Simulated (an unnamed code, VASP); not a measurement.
**Two plane-wave programs on Pt3Cl**

INCAR

```
SYSTEM = Pt3Cl
PREC = Accurate
ENCUT = 520
EDIFF = 1E-6
ISMEAR = 0
SIGMA = 0.1
LREAL = .FALSE.
LASPH = .TRUE.
NELM = 80
ALGO = Normal
ISIF = 2
LWAVE = .FALSE.
LCHARG = .FALSE.
GGA = PE
NBANDS = 47
```

KPOINTS

```
Automatic mesh
0
G
  6 6 4
  0 0 0
```

Contents of POSCAR:

```
Pt3Cl
1.0
    5.9320801776      0.0000000000      0.0000000000
   -2.9660400888      5.1373321311      0.0000000000
    0.0000000000      0.0000000000      4.7614096169
Pt Cl
6 2
Direct
    0.8330000000      0.6660000000      0.2500000000
    0.1670000000      0.8330000000      0.7500000000
    0.3340000000      0.1670000000      0.2500000000
    0.1670000000      0.3340000000      0.7500000000
    0.8330000000      0.1670000000      0.2500000000
    0.6660000000      0.8330000000      0.7500000000
    0.3333333333      0.6666666667      0.2500000000
    0.6666666667      0.3333333333      0.7500000000
```

Input for the unnamed code:

```yaml
crystal:
  lattice:
    - [5.9320801776, 0.0, 0.0]
    - [-2.9660400888, 5.1373321311, 0.0]
    - [0.0, 0.0, 4.7614096169]
  atoms:
    - { symbol: Pt, position: [0.833, 0.666, 0.25] }
    - { symbol: Pt, position: [0.167, 0.833, 0.75] }
    - { symbol: Pt, position: [0.334, 0.167, 0.25] }
    - { symbol: Pt, position: [0.167, 0.334, 0.75] }
    - { symbol: Pt, position: [0.833, 0.167, 0.25] }
    - { symbol: Pt, position: [0.666, 0.833, 0.75] }
    - { symbol: Cl, position: [0.3333333333, 0.6666666667, 0.25] }
    - { symbol: Cl, position: [0.6666666667, 0.3333333333, 0.75] }
basis:
  ecutwfc: 420
kpoints:
  mp_grid: { grid: [6, 6, 4] }
hamiltonian:
  xc: pbe
scf:
  occupations: { method: gaussian, width: 0.1 }
  lower_state_search: "off"
output:
  forces: true
  stress: true
  eigenvalues: true
```

Alike in both runs: task single point; functional PBE; k mesh 6 × 6 × 4; occupations gaussian, width 0.1 eV; no spin polarisation.

|  | VASP | unnamed code |
| --- | --- | --- |
| version | VASP 6.6.1 | unnamed code |
| potentials or method | VASP PAW PBE potentials, release 64 (Pt, Cl) | scalar-relativistic, plane waves, PAW |
| plane-wave cutoff (eV) | 520 | 420 |
| valence electrons in the cell | 74 | 122 |

|  | VASP | unnamed code | unnamed code less VASP |
| --- | --- | --- | --- |
| gap on the k mesh at the Fermi level (eV) | none | none | - |
| pressure (GPa) | -11.3 | -11.1 | +0.16 |
| traceless stress, the component that is largest in VASP (GPa) | -1.28 | -1.30 | -0.027 |
| rms of the force components (eV/Å) | 0.335 | 0.334 | -0.0008 |

Atom by atom the forces differ by 0.001 eV/Å (rms over components). A gap of «none» marks a metal or a gap that the smearing closes. With one functional, cell and mesh, what is left measures potentials, basis and numerics. VASP's potentials hold 74 valence electrons a cell and the unnamed code's 122, so a difference there can come from the potentials and not from the codes.

Neither program's run includes spin-orbit coupling.

Time and hardware:

|  | unnamed code | VASP |
| --- | --- | --- |
| wall time | 10 s | not given |
| run on | 1 thread | 1 core |
| processor | Arm Neoverse V2 | Intel Xeon 6975P-C (Granite Rapids) |
| launch command | `dft run input.yaml --threads 1 --pin off --max-ram 2560MiB --backend cpu --events-out ev --progress --plain --runs-dir out` | `mpirun -np 1 vasp_std > vasp.out` |

Each time is that of a single run on a shared host, so it is rough. A run may also have computed things that aren't shown. The unnamed code was a development build. These times show the scale of the cost.
